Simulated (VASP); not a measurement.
Here is a VASP 6.6.1 calculation.

INCAR

```
SYSTEM = Si30Ge
PREC     = Accurate       ! precision mode
ENCUT    = 410            ! plane-wave cutoff, eV
EDIFF    = 1E-6           ! SCF threshold, eV
ISMEAR   = -1             ! smearing method
SIGMA    = 0.01           ! smearing width, eV
LREAL    = Auto         
LASPH    = .True.         ! aspherical terms in the spheres
NELM     = 200            ! most SCF steps
ALGO     = Normal         ! electronic algorithm
ISIF     = 2              ! what is computed and relaxed
LWAVE    = .False.        ! write WAVECAR
LCHARG   = .False.        ! write CHGCAR
ISPIN    = 2              ! spin polarisation
MAGMOM   = 0.04 0.01 0.02 0.01 0.01 0 0.01 0.04 0 0.02 0 0.01 0.01 0.03 0 0.02 0 0.05 0.01 0.01 0.01 0.01 0 0.02 0.01 0.01 0.01 0.01 0.05 0.01 0.02 ! initial moments
LORBIT   = 11             ! projections on sites
NUPDOWN  = 1.0            ! fixed moment
GGA      = PE             ! functional
NELECT   = 135.0        
NBANDS   = 92             ! bands
GGA_COMPAT= .False.
```

KPOINTS

```
Automatic mesh
0
Gamma
  1 1 1
  0 0 0
```

POSCAR

```
Si30Ge
1.0
   -5.4697269700      5.4697269700      5.4697269700
    5.4697269700     -5.4697269700      5.4697269700
    5.4697269700      5.4697269700     -5.4697269700
Si Ge
30 1
Direct
    0.0268361033      0.0648088032      0.2723113417
   -0.0171098811      0.2513806432     -0.0238276691
    0.0315974639      0.5000135948      0.7068675040
   -0.0215676494      0.7480141341      0.4751402932
    0.2548652401     -0.0005033066     -0.0009022209
    0.2753802525      0.2551654910      0.7631132913
    0.2314634793      0.7485855151      0.2247294082
    0.4620214970     -0.0648070211      0.7075126293
    0.5165468882      0.2521910321      0.5196960703
    0.4608611345      0.4999823409      0.2732882827
    0.5201806473      0.7447646635      0.0079076175
    0.7553183457      0.0004589304      0.4995719016
    0.7304202248      0.2519786240      0.2271178217
    0.7709668110      0.4999752923      0.0138327824
    0.7643127992      0.7477792067      0.7674869502
    0.0173629665      0.0230316799      0.5064620405
    0.0070901381      0.3405882250      0.2523260277
    0.0056432288      0.4999604567     -0.0408343837
    0.0078093864      0.7511617052      0.7340816406
    0.2598675119      0.0217838276      0.2602526265
    0.2377155674      0.2475849210      0.0008673418
    0.3076139904      0.4999578299      0.7310825879
    0.1664713609      0.6594059609      0.4116985055
    0.4943459173     -0.0230655841     -0.0165656755
    0.5135631097      0.2266182476      0.7585647833
    0.4900881098      0.7523658926      0.2532376884
    0.7380664559     -0.0217861997      0.7384745649
    0.7566756952      0.2488310481      0.4829191074
    0.7120213184      0.5000020368      0.2475831830
    0.7869337495      0.7733611978      0.0319460372
    0.4759150716      0.4999693151      0.5578890333
```

Potentials or basis: VASP PAW PBE potentials, release 64 (Si, Ge_d).

Launch:

```console
$ cat potpaw_PBE.64/Si/POTCAR potpaw_PBE.64/Ge_d/POTCAR > POTCAR
$ mpirun -np 1 vasp_gam > vasp.out
```

(1) Predict the largest force.

## Answers

(1) 0.019 eV/Å.

Caveat: the k points lie up to 0.81 Å⁻¹ apart, too coarse for converged energies, forces and pressures; the cell carries a net charge on a neutralising background, which shifts energy and pressure; the total moment is fixed, so each spin has its own Fermi level and the state may be an excited one.

The PBE single point behind this (31 atoms in its input) took 2.7 min of wall time on one MPI rank of Intel Xeon 8481C. The host was shared, so the time is rough.
